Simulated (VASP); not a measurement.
# Co (Fddd) in VASP: single point with BLYP

Aim: the single point of Co with BLYP.

All numbers are computed with VASP 6.6.1; they aren't measurements. Logs are shortened: lines on timing, memory, paths and dates and some standing lists are left out, and cuts for length are marked.

**1. The cell of the first run**

The typed cell holds 2 atoms: a = 3.192 Å, b = 3.192 Å, c = 3.193 Å, α = 98.01°, β = 98.01°, γ = 136.16°.

**2. Single point, BLYP (10.46 Å³/atom)**

Input file INCAR:

```
SYSTEM = Co
PREC = Accurate
ENCUT = 690
EDIFF = 1E-6
ISMEAR = -1
SIGMA = 0.1
LREAL = .FALSE.
LASPH = .TRUE.
NELM = 120
ALGO = Normal
ISIF = 2
LWAVE = .FALSE.
LCHARG = .TRUE.
GGA = B5
ALDAX = 1.0
AGGAX = 1.0
AGGAC = 1.0
ALDAC = 0.0
LELF = .TRUE.
LVHAR = .TRUE.
NBANDS = 24
GGA_COMPAT = .FALSE.
```

Input file KPOINTS:

```
regular mesh
0
G
  16 16 11
  0 0 0
```

Input file POSCAR:

```
Co
1.0
   -2.0941096222      2.0941262789      1.1917934326
    2.0941262789     -2.0941096222      1.1917934326
    2.0949904852      2.0949904852     -1.1917629258
Co
2
Direct
    0.0000023959      0.9999976041      1.0000000000
    0.7499976041      0.2500023959      0.5000000000
```

Potentials or basis: VASP PAW PBE potentials, release 64 (Co_sv).

Launch:

```bash
$ cat potpaw_PBE.64/Co_sv/POTCAR > POTCAR
$ mpirun -np 1 vasp_std > vasp.out
```

OUTCAR:

```text
SYSTEM = Co
   PREC = Accurate
   ENCUT = 690
   EDIFF = 1E-6
   ISMEAR = -1
   LREAL = .FALSE.
   LASPH = .TRUE.
   NELM = 120
   ISIF = 2
   GGA = B5

 ion  position               nearest neighbor table
   1  0.000  1.000  0.000-   2 2.18   2 2.18   2 2.18   2 2.18
   2  0.750  0.250  0.500-   1 2.18   1 2.18   1 2.18   1 2.18

  LATTYP: Found a base centered monoclinic cell.
 ALAT       =     2.3835868653
 B/A-ratio  =     2.4849356656
 C/A-ratio  =     1.3397761762
 COS(beta)  =    -0.3731779428

  Lattice vectors:

 A1 = (  -2.0941096222,   2.0941262789,   1.1917934326)
 A2 = (   2.0941262789,  -2.0941096222,   1.1917934326)
 A3 = (   2.0949904852,   2.0949904852,  -1.1917629258)

Analysis of symmetry for initial positions (statically):
=====================================================================
 Subroutine PRICEL returns:
 Original cell was already a primitive cell.

 Routine SETGRP: Setting up the symmetry group for a
 base centered monoclinic supercell.

 Subroutine GETGRP returns: Found  4 space group operations
 (whereof  2 operations were pure point group operations)
 out of a pool of  4 trial point group operations.

The static configuration has the point symmetry C_2 .
 The point group associated with its full space group is C_2h.

Analysis of symmetry for dynamics (positions and initial velocities):
=====================================================================
 Subroutine PRICEL returns:
 Original cell was already a primitive cell.

 Routine SETGRP: Setting up the symmetry group for a
 base centered monoclinic supercell.

 Subroutine GETGRP returns: Found  4 space group operations
 (whereof  2 operations were pure point group operations)
 out of a pool of  4 trial point group operations.

The dynamic configuration has the point symmetry C_2 .
 The point group associated with its full space group is C_2h.

 Subroutine INISYM returns: Found  4 space group operations
 (whereof  2 operations are pure point group operations),
 and found     1 'primitive' translations

----------------------------------------------------------------------------------------

                                     Primitive cell

  volume of cell :      20.9144

  direct lattice vectors                    reciprocal lattice vectors
    -2.094109622  2.094126279  1.191793433    -0.000053250  0.238710760  0.419534123
     2.094126279 -2.094109622  1.191793433     0.238710760 -0.000053250  0.419534123
     2.094990485  2.094990485 -1.191762926     0.238663620  0.238663620 -0.000003336

  length of vectors
     3.192339513  3.192339513  3.193472896     0.482692148  0.482692148  0.337521328

  position of ions in fractional coordinates (direct lattice)
     0.000002396  0.999997604  0.000000000
     0.749997604  0.250002396  0.500000000

  ion indices of the primitive-cell ions
   primitive index   ion index
                 1           1
                 2           2

----------------------------------------------------------------------------------------

 KPOINTS: regular mesh

Automatic generation of k-mesh.
 Grid dimensions read from file:
 generate k-points for:   16   16   11

 Generating k-lattice:

  Cartesian coordinates                     Fractional coordinates (reciprocal lattice)
    -0.000003328  0.014919423  0.026220883     0.062500000  0.000000000  0.000000000
     0.014919423 -0.000003328  0.026220883     0.000000000  0.062500000  0.000000000
     0.021696693  0.021696693 -0.000000303     0.000000000  0.000000000  0.090909091

  Length of vectors
     0.030168259  0.030168259  0.030683757

  Shift w.r.t. Gamma in fractional coordinates (k-lattice)
     0.000000000  0.000000000  0.000000000

 Subroutine IBZKPT returns following result:
 ===========================================

 Found    753 irreducible k-points:

 Following reciprocal coordinates:
            Coordinates               Weight
  0.000000  0.000000  0.000000      1.000000
  0.062500  0.000000  0.000000      4.000000
  0.125000  0.000000  0.000000      4.000000
  0.187500  0.000000  0.000000      4.000000
  0.250000  0.000000  0.000000      4.000000
  0.312500  0.000000  0.000000      4.000000
[... 16 lines left out ...]
 -0.125000  0.062500 -0.000000      4.000000
 -0.062500  0.062500  0.000000      2.000000
 [... further k-points ...]
   k-points           NKPTS =    753   k-points in BZ     NKDIM =    753   number of bands    NBANDS=     24
   number of dos      NEDOS =    301   number of ions     NIONS =      2
   total plane-waves  NPLWV =  21952
   dimension x,y,z NGX =    28 NGY =   28 NGZ =   28
   dimension x,y,z NGXF=    56 NGYF=   56 NGZF=   56
   ions per type =               2
   NGX,Y,Z   is equivalent  to a cutoff of  14.58, 14.58, 14.58 a.u.
   NGXF,Y,Z  is equivalent  to a cutoff of  29.16, 29.16, 29.15 a.u.
 SYSTEM =  Co
   PREC   = accura    normal or accurate (medium, high low for compatibility)
   ISTART =      0    job   : 0-new  1-cont  2-samecut
   ICHARG =      2    charge: 1-file 2-atom 10-const
   ISPIN  =      1    spin polarized calculation?
   LNONCOLLINEAR =      F non collinear calculations
   LSORBIT =      F    spin-orbit coupling
   LASPH  =      T    aspherical Exc in radial PAW
   ENCUT  =  690.0 eV  50.71 Ry    7.12 a.u.   6.84  6.84  6.84*2*pi/ulx,y,z
   NELM   =    120;   NELMIN=  2; NELMDL= -5     # of ELM steps
   EDIFF  = 0.1E-05   stopping-criterion for ELM
   LREAL  =      F    real-space projection
   EDIFFG = 0.1E-04   stopping-criterion for IOM
   NSW    =      0    number of steps for IOM
   IBRION =     -1    ionic relax: 0-MD 1-quasi-New 2-CG
   NFREE  =      0    steps in history (QN), initial steepest desc. (CG)
   ISIF   =      2    stress and relaxation
   ISYM   =      2    0-nonsym 1-usesym 2-fastsym
   POTIM  = 0.5000    time-step for ionic-motion
   TEBEG  =    0.0;   TEEND  =   0.0 temperature during run
   PSTRESS=    0.0 pullay stress
   NELECT =      34.0000    total number of electrons
   NUPDOWN=      -1.0000    fix difference up-down
   EMIN   =  10.00;   EMAX   =-10.00  energy-range for DOS
   EFERMI =   0.00;   METHOD = LEGACY
   ISMEAR =    -1;   SIGMA  =   0.10  broadening in eV -4-tet -1-fermi 0-gaus
   EFERMI_NEDOS =   21; number of points for ismear=-14 and -15
   IALGO  =     38    algorithm
   IMIX   =      4    mixing-type and parameters
     AMIX     =   0.40;   BMIX     =  1.00
     AMIX_MAG =   1.60;   BMIX_MAG =  1.00
  volume/ion in A,a.u.               =      10.46        70.57
  Fermi-wavevector in a.u.,A,eV,Ry     =   1.924949  3.637626 50.415404  3.705428
  Thomas-Fermi vector in A             =   2.958445
   LORBIT       =      0    0 simple, 1 ext, 2 COOP (PROOUT), +10 PAW based schemes
   GGA     = B5    functional components
   LHFCALC =     F    Hartree Fock is set to
   AEXX    =    0.0000 exact exchange contribution
   IVDW    =     0    specifies the selected vdW correction
   LEPSILON=     F    determine dielectric tensor
   LRPA    =     F    only Hartree local field effects (RPA)
 non-spin polarized calculation
  energy-cutoff  :      690.00
  volume of cell :       20.91
 maximum number of plane-waves:       878
   NGX = 13   NGY = 13   NGZ = 13

 number of electron      34.0000018 magnetization

 Free energy of the ion-electron system (eV)
  ---------------------------------------------------
  ext. energy  EPLUGINS =         0.00000000
  ---------------------------------------------------
  free energy    TOTEN  =       -10.80973001 eV

  energy without entropy =      -10.67580050  energy(sigma->0) =      -10.74276525

 E-fermi :  13.0612     XC(G=0): -13.4668

 val. band max:       13.0608661138   @ k =   0.1875   0.0625   0.1818
 cond. band min:      13.0620944337   @ k =  -0.3750   0.1875   0.2727
 fundamental gap:      0.0012283199
 Fermi energy:        13.0612421516

 k-point     1 :       0.0000    0.0000    0.0000
  band No.  band energies     occupation
      1     -81.6065      2.00000
      2     -81.4060      2.00000
      3     -45.3573      2.00000
      4     -45.3568      2.00000
      5     -44.8513      2.00000
      6     -44.8398      2.00000
[... 16 lines left out ...]
     23      29.4864      0.00000
     24      36.9874      0.00000

 k-point     2 :       0.0625    0.0000    0.0000
  band No.  band energies     occupation
      1     -81.6036      2.00000
      2     -81.4063      2.00000
      3     -45.3564      2.00000
      4     -45.3503      2.00000
      5     -44.8662      2.00000
      6     -44.8513      2.00000
[... 16 lines left out ...]
     23      29.5643      0.00000
     24      36.1391      0.00000

 k-point     3 :       0.1250    0.0000    0.0000
  band No.  band energies     occupation
      1     -81.5953      2.00000
      2     -81.4075      2.00000
      3     -45.3550      2.00000
      4     -45.3317      2.00000
      5     -44.9037      2.00000
      6     -44.8821      2.00000
[... 16 lines left out ...]
     23      29.7511      0.00000
     24      33.5736      0.00000

 k-point     4 :       0.1875    0.0000    0.0000
  band No.  band energies     occupation
      1     -81.5824      2.00000
      2     -81.4095      2.00000
      3     -45.3528      2.00000
      4     -45.3041      2.00000
      5     -44.9570      2.00000
      6     -44.9249      2.00000
[... 16 lines left out ...]
     23      29.3891      0.00000
     24      31.3263      0.00000

 k-point     5 :       0.2500    0.0000    0.0000
  band No.  band energies     occupation
      1     -81.5666      2.00000
      2     -81.4126      2.00000
      3     -45.3500      2.00000
      4     -45.2731      2.00000
      5     -45.0191      2.00000
      6     -44.9696      2.00000
[... 16 lines left out ...]
     23      30.4111      0.00000
     24      30.8654      0.00000

 k-point     6 :       0.3125    0.0000    0.0000
  band No.  band energies     occupation
      1     -81.5497      2.00000
      2     -81.4168      2.00000
      3     -45.3472      2.00000
      4     -45.2467      2.00000
      5     -45.0807      2.00000
      6     -45.0050      2.00000
[... 16 lines left out ...]
     23      29.2615      0.00000
     24      29.9985      0.00000
[... 379 lines left out ...]
 k-point    21 :      -0.2500    0.0625   -0.0000
  band No.  band energies     occupation
      1     -81.5756      2.00000
      2     -81.4162      2.00000
      3     -45.3525      2.00000
      4     -45.2736      2.00000
      5     -44.9818      2.00000
      6     -44.9200      2.00000
[... 16 lines left out ...]
     23      30.0451      0.00000
     24      31.7888      0.00000

 k-point    22 :      -0.1875    0.0625   -0.0000
  band No.  band energies     occupation
      1     -81.5898      2.00000
      2     -81.4129      2.00000
      3     -45.3538      2.00000
      4     -45.3080      2.00000
      5     -44.9262      2.00000
      6     -44.8798      2.00000
[... 16 lines left out ...]
     23      30.6929      0.00000
     24      32.8792      0.00000

 k-point    23 :      -0.1250    0.0625   -0.0000
  band No.  band energies     occupation
      1     -81.5997      2.00000
      2     -81.4101      2.00000
      3     -45.3537      2.00000
      4     -45.3358      2.00000
      5     -44.8843      2.00000
      6     -44.8502      2.00000
[... 16 lines left out ...]
     23      30.2251      0.00000
     24      35.1973      0.00000

 k-point    24 :      -0.0625    0.0625    0.0000
  band No.  band energies     occupation
      1     -81.6045      2.00000
      2     -81.4079      2.00000
      3     -45.3530      2.00000
      4     -45.3521      2.00000
      5     -44.8623      2.00000
      6     -44.8393      2.00000
[... 16 lines left out ...]
     23      29.8046      0.00000
     24      36.4455      0.00000

 [... further k-points ...]

------------------------ aborting loop because EDIFF is reached ----------------------------------------

  FORCE on cell =-STRESS in cart. coord.  units (eV):
  Direction    XX          YY          ZZ          XY          YZ          ZX
  --------------------------------------------------------------------------------------
  -------------------------------------------------------------------------------------
  Total        4.0661716      4.0661716      3.6557869      0.0015293     -0.0001095     -0.0001096
  in kB      311.4944990    311.4944990    280.0564335      0.1171560     -0.0083859     -0.0083935
  external PRESSURE =     301.0151439 kB  Pullay stress =       0.0000000 kB

 VOLUME and BASIS-vectors are now :
 -----------------------------------------------------------------------------
  energy-cutoff  :      690.00
  volume of cell :       20.91
      direct lattice vectors                 reciprocal lattice vectors
    -2.094109622  2.094126279  1.191793433    -0.000053250  0.238710760  0.419534123
     2.094126279 -2.094109622  1.191793433     0.238710760 -0.000053250  0.419534123
     2.094990485  2.094990485 -1.191762926     0.238663620  0.238663620 -0.000003336

 POSITION                                       TOTAL-FORCE (eV/Angst)
 -----------------------------------------------------------------------------------
      2.09412     -2.09410      1.19179        -0.000275      0.000275     -0.000000
      0.00045      2.09455      0.59591         0.000275     -0.000275      0.000000
 -----------------------------------------------------------------------------------
    total drift:                               -0.000000     -0.000000      0.000000

  FREE ENERGIE OF THE ION-ELECTRON SYSTEM (eV)
  ---------------------------------------------------
  free  energy   TOTEN  =       -10.8097300077 eV

  energy  without entropy=      -10.6758004982  energy(sigma->0) =      -10.74276525
```

Run time: 4.5 min. Hardware: 1 thread of Intel Xeon 6975P-C (Granite Rapids), shared host; peak memory 0.51 GiB.

Results:

```yaml
Free_energy: -10.8097 eV
Pressure: 30.1 GPa
Band_gap_on_the_k_mesh: zero (bands 17 and 18 overlap by 1.45 eV)
```

Levels at points of the mesh, in eV from the Fermi level:
| k point | band 15 | band 16 | band 17 | band 18 | band 19 | band 20 |
| --- | --- | --- | --- | --- | --- | --- |
| (0.00, 0.00, 0.00) | -0.72 | -0.66 | -0.66 | 0.65 | 1.34 | 7.66 |
| (0.50, 0.00, 0.00) | -1.15 | -0.40 | 0.33 | 0.42 | 1.99 | 5.56 |
| (0.50, 0.50, 0.00) | -0.89 | -0.89 | -0.01 | 0.00 | 0.40 | 0.40 |

Caveat: the cell stands under pressure; the PAW data sets were made with another functional, which shifts forces and pressure a little; the run has no spin polarisation. Spin polarisation is off, so any magnetic state and its effect on volume and gap are missing.
